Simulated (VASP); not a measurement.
Here is a VASP 6.6.1 calculation.

File INCAR:

```
  PREC = Accurate
  ENCUT = 600
  EDIFF = 1E-6
  ISMEAR = 0
  SIGMA = 0.15
  LREAL = False
  LASPH = True
  NELM = 120
  ALGO = Normal
  ISIF = 2
  LWAVE = False
  LCHARG = True
  GGA = PE
  LELF = True
  LVHAR = True
  NBANDS = 21
  GGA_COMPAT = False
```

The input KPOINTS:

```
regular mesh
0
Gamma
  5 5 5
```

POSCAR

```
BaTlN
1.0
    0.0000000000      3.3237019081      6.5257750768
    1.8996806404      0.0000000000      6.5257750768
    1.8996806404      3.3237019081      0.0000000000
Ba Tl N
1 1 1
Direct
    0.0443269210      0.0443269210      0.9556730790
    0.2900641817      0.2900641817      0.7099358183
    0.6656079173      0.6656079173      0.3343920827
```

Potentials or basis: VASP PAW PBE potentials, release 64 (Ba_sv, Tl_d, N).

Launch:

```console
$ cat potpaw_PBE.64/Ba_sv/POTCAR potpaw_PBE.64/Tl_d/POTCAR potpaw_PBE.64/N/POTCAR > POTCAR
$ mpirun -np 1 vasp_std > vasp.out
```

**Question.** What does it give for the pressure?

**Answer.** 1.2 GPa.

**Question.** Estimate the largest force.

**Answer.** 0.366 eV/Å.

**Question.** Predict the band gap on the k mesh.

**Answer.** 0.38 eV (least direct gap 0.39 eV).

Stress tensor (GPa, compression positive):
```
1.77 0.00 0.00
0.00 0.36 0.00
0.00 0.00 1.36
```

Caveat: spin-orbit coupling is left out, which moves the levels of the heavy elements. A k mesh can miss the band edges.

The PBE single point behind this (3 atoms in its input) needed 3.2 min on one MPI rank of Intel Xeon 8481C. The host was shared with other jobs, which can slow a run.
